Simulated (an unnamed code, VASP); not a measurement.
Au in VASP and in the unnamed code

Contents of INCAR:

```
SYSTEM = Au
ALGO = Fast ; EDIFF = 1E-7
ENCUT = 520 ; GGA = PE
ISIF = 2 ; ISMEAR = 0
LASPH = .True. ; LCHARG = .True.
LELF = .True. ; LREAL = .False.
LVHAR = .True. ; LWAVE = .False.
NBANDS = 12 ; NELM = 100
PREC = Accurate ; SIGMA = 0.15
```

Contents of KPOINTS:

```
k-points
0
Gamma
  22 22 22
  0 0 0
```

The input POSCAR:

```
Au
1.0
    0.0000000000      1.9815357957      2.1796893753
    1.9815357957      0.0000000000      2.1796893753
    1.9815357957      1.9815357957      0.0000000000
Au
1
Direct
    0.0000000000      0.0000000000      0.0000000000
```

Input for the unnamed code:

```yaml
crystal:
  lattice:
    - [0.0, 1.9815357957, 2.1796893753]
    - [1.9815357957, 0.0, 2.1796893753]
    - [1.9815357957, 1.9815357957, 0.0]
  atoms:
    - { symbol: Au, position: [0.0, 0.0, 0.0] }
basis:
  ecutwfc: 420
kpoints:
  mp_grid: { grid: [22, 22, 22] }
hamiltonian:
  xc: pbe
scf:
  occupations: { method: gaussian, width: 0.15 }
output:
  forces: true
  stress: true
  eigenvalues: true
```

Alike in both runs: task single point; functional PBE; k mesh 22 × 22 × 22; occupations gaussian, width 0.15 eV; no spin polarisation.

|  | VASP | unnamed code |
| --- | --- | --- |
| version | VASP 6.6.1 | unnamed code |
| potentials or method | VASP PAW PBE potentials, release 64 (Au) | scalar-relativistic, plane waves, PAW |
| plane-wave cutoff (eV) | 520 | 420 |
| valence electrons in the cell | 11 | 19 |

|  | VASP | unnamed code | unnamed code less VASP |
| --- | --- | --- | --- |
| gap on the k mesh at the Fermi level (eV) | none | none | - |
| pressure (GPa) | 8.1 | 8.3 | +0.22 |
| traceless stress, the component that is largest in VASP (GPa) | -2.96 | -2.97 | -0.011 |

A gap of «none» marks a metal or a gap that the smearing closes. VASP's potentials hold 11 valence electrons a cell and the unnamed code's 19, so a difference there can come from the potentials and not from the codes.

Neither program's run includes spin-orbit coupling.

Run times:

- unnamed code: 10 s of wall time on 1 thread of an Arm Neoverse V1, started by `dft run input.yaml --threads 1 --pin off --max-ram 2560MiB --backend cpu --events-out ev --progress --plain --runs-dir out`.

Each run was timed once on a shared host, so it is rough. A time includes anything else that the run computed. The unnamed code was a development build. These times show the scale of the cost.
